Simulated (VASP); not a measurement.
A run of VASP 6.6.1 is set up as follows.

The input INCAR:

```
SYSTEM = Al2O3
ALGO = Normal
EDIFF = 1E-6
ENCUT = 600
GGA = CA
GGA_COMPAT = .False.
ISIF = 2
ISMEAR = 0
LASPH = .True.
LCHARG = .False.
LREAL = .False.
LWAVE = .False.
NBANDS = 49
NELM = 120
PREC = Accurate
SIGMA = 0.05
```

Contents of KPOINTS:

```
k-points
0
Gamma
  9 9 2
  0 0 0
```

File POSCAR:

```
Al2O3
1.0
   -1.4941055289     -2.5878666879      0.0000000000
    1.4941055289     -2.5878666879      0.0000000000
    0.0000000000     -3.8818000319     17.1539228144
Al O
6 9
Direct
    0.5817840326      0.5817840326      0.5576212899
   -0.3348826341     -0.3348826341      0.8909546232
    0.4984506993      0.4984506993      0.2242879565
    0.9570561704      0.9570561704      0.0572584395
    0.0403895037      0.0403895037      0.3905917728
    0.1237228371      0.1237228371      0.7239251061
    0.4581538150      0.4581538150      0.7224615800
    0.2914871484      0.2914871484      0.0557949133
    0.3748204817      0.3748204817      0.3891282466
    0.8736315907      0.8736315907      0.1684912124
   -0.0430350759     -0.0430350759      0.5018245457
    0.0402982574      0.0402982574      0.8351578790
    0.2918751563      0.2918751563      0.9441664583
    0.1252084896      0.1252084896      0.2774997916
    0.2085418229      0.2085418229      0.6108331250
```

Potentials or basis: VASP PAW LDA potentials, release 64 (Al, O).

Run with:

```sh
$ cat potpaw_LDA.64/Al/POTCAR potpaw_LDA.64/O/POTCAR > POTCAR
$ mpirun -np 1 vasp_std > vasp.out
```

(1) What does it give for the largest force?

(2) Estimate the band gap on the k mesh.

(3) Estimate the pressure.

Results:

(1) 5.335 eV/Å.

(2) 2.22 eV (least direct gap 2.27 eV).

(3) 3.3 GPa.

Caveat: the cell differs from its parent crystal (the part above a cut slid along it); the stress differs along the axes, from -3 to 15 GPa; forces of over 1 eV/Å act on the atoms, so gaps and moduli don't describe the material at rest.

The LDA single point behind this (15 atoms in its input) needed 6.1 min of wall time on one MPI rank of virtual AMD Turin. The host was shared with other jobs, which can slow a run.
